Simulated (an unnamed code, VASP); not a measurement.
CsCl: VASP beside the unnamed code

```
CELL_PARAMETERS angstrom
4.12300 0.00000 0.00000
0.00000 4.12300 0.00000
0.00000 0.00000 4.12300
ATOMIC_POSITIONS crystal
Cs 0.00000 0.00000 0.00000
Cl 0.50000 0.50000 0.50000
```

Alike in both runs: task single point; functional PBEsol; k mesh 6 × 6 × 6; occupations fermi-dirac, width 0.03 eV; no spin polarisation.

```csv
,VASP,unnamed code
version,VASP 6.6.1,unnamed code
potentials or method,"VASP PAW PBE potentials, release 64 (Cs_sv, Cl), cutoff 500 eV","all-electron LAPW, scalar-relativistic"
```

VASP gave:

```
gap on the k mesh at the Fermi level (eV) : 5.05
pressure (GPa)                            : -0.6
```

Task: Estimate the unnamed code's values.

Result: gap on the k mesh at the Fermi level (eV): 5.06; pressure (GPa): -0.7.

VASP's potentials were made for PBE, not for PBEsol. The unnamed code ran all-electron here, and VASP with PAW potentials.

Spin-orbit coupling is off throughout.

Time and hardware:

- unnamed code: 6.6 s of wall time on 1 thread of an Arm Neoverse V1, started by `dft run input.yaml --threads 1 --pin off --max-ram 2048MiB --backend cpu --events-out ev --progress --plain --runs-dir out`.

Each time is that of a single run on a shared host, so it is rough. A run may also have computed things that aren't shown. The unnamed code was a development build. These times show the scale of the cost.
